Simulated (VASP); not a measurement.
NaP3:

```
CELL_PARAMETERS angstrom
-0.10945 0.03550 5.70720
6.04974 0.01746 -0.11154
-3.00975 5.06352 0.08710
ATOMIC_POSITIONS crystal
Na 0.49317 0.66210 0.32803
Na 0.50543 0.34308 0.67807
P 0.09801 0.65838 0.64839
P 0.09261 0.34075 0.99551
P 0.09713 0.99884 0.34669
P 0.89870 0.00585 0.65438
P 0.90312 0.65745 0.99951
P 0.91184 0.33355 0.34943
```

* Program: VASP 6.6.1
* Task: relaxation of cell and atoms
* Functional: PBE
* Potentials or basis: VASP PAW PBE potentials, release 64 (Na_pv, P)
* Cutoff: 600 eV
* k mesh: 4 × 6 × 6
* Occupations: gaussian, width 0.2 eV
* Spin: no spin polarisation

At the start: pressure 2.1 GPa; volume 21.88 Å³/atom.

Q: How do energy, volume and symmetry change on relaxing?

A: Over 16 steps the energy falls by 19.8 meV/atom and the volume is 22.45 Å³/atom (+2.6 %); space group P-1 (No. 2, to 0.1 Å) before, P-31m (No. 162, to 0.1 Å).

Step by step:
| step | energy change (eV) | largest force (eV/Å) | pressure (GPa) | volume (Å³) |
| --- | --- | --- | --- | --- |
| 1 | 0.0000 | 1.3722 | 2.09 | 175.06 |
| 2 | -0.0697 | 0.8720 | -1.32 | 182.36 |
| 3 | -0.1192 | 0.2445 | -0.14 | 179.31 |
| 4 | -0.1306 | 0.1875 | 0.07 | 179.14 |
| 5 | -0.1348 | 0.3034 | 0.29 | 178.96 |
| 6 | -0.1429 | 0.1963 | 0.18 | 179.43 |
| 7 | -0.1505 | 0.1222 | -0.02 | 180.48 |
| 8 | -0.1530 | 0.0705 | -0.08 | 180.61 |
| 9 | -0.1542 | 0.1162 | -0.14 | 180.76 |
| 10 | -0.1560 | 0.0525 | -0.03 | 180.34 |
| 11 | -0.1563 | 0.0697 | 0.05 | 180.10 |
| 12 | -0.1573 | 0.0432 | -0.03 | 180.05 |
| 13 | -0.1576 | 0.0699 | -0.09 | 180.02 |
| 14 | -0.1583 | 0.0270 | 0.02 | 179.60 |
| 15 | -0.1583 | 0.0288 | 0.03 | 179.56 |
| 16 | -0.1585 | 0.0171 | 0.02 | 179.63 |

Final structure:
```cif
data_structure
_symmetry_space_group_name_H-M 'P 1'
_symmetry_Int_Tables_number 1
_cell_length_a 5.8442
_cell_length_b 5.9605
_cell_length_c 5.9600
_cell_angle_alpha 120.093
_cell_angle_beta 89.779
_cell_angle_gamma 90.111
_cell_volume 179.63
loop_
_atom_site_label
_atom_site_type_symbol
_atom_site_fract_x
_atom_site_fract_y
_atom_site_fract_z
_atom_site_occupancy
Na1 Na 0.50094 0.66667 0.33397 1
Na2 Na 0.49912 0.33572 0.66805 1
P1 P 0.09638 0.65758 0.65692 1
P2 P 0.09621 0.34175 0.99964 1
P3 P 0.09664 0.00008 0.34173 1
P4 P 0.90365 0.99889 0.65724 1
P5 P 0.90387 0.65762 0.00063 1
P6 P 0.90320 0.34168 0.34183 1
```

Cost: the PBE cell relaxation behind this (8 atoms in its input) took 44 min of wall time on one MPI rank of Intel Xeon 8259CL. Launch command: `mpirun -np 1 vasp_std > vasp.out`. The host was shared with other jobs, which can slow a run.
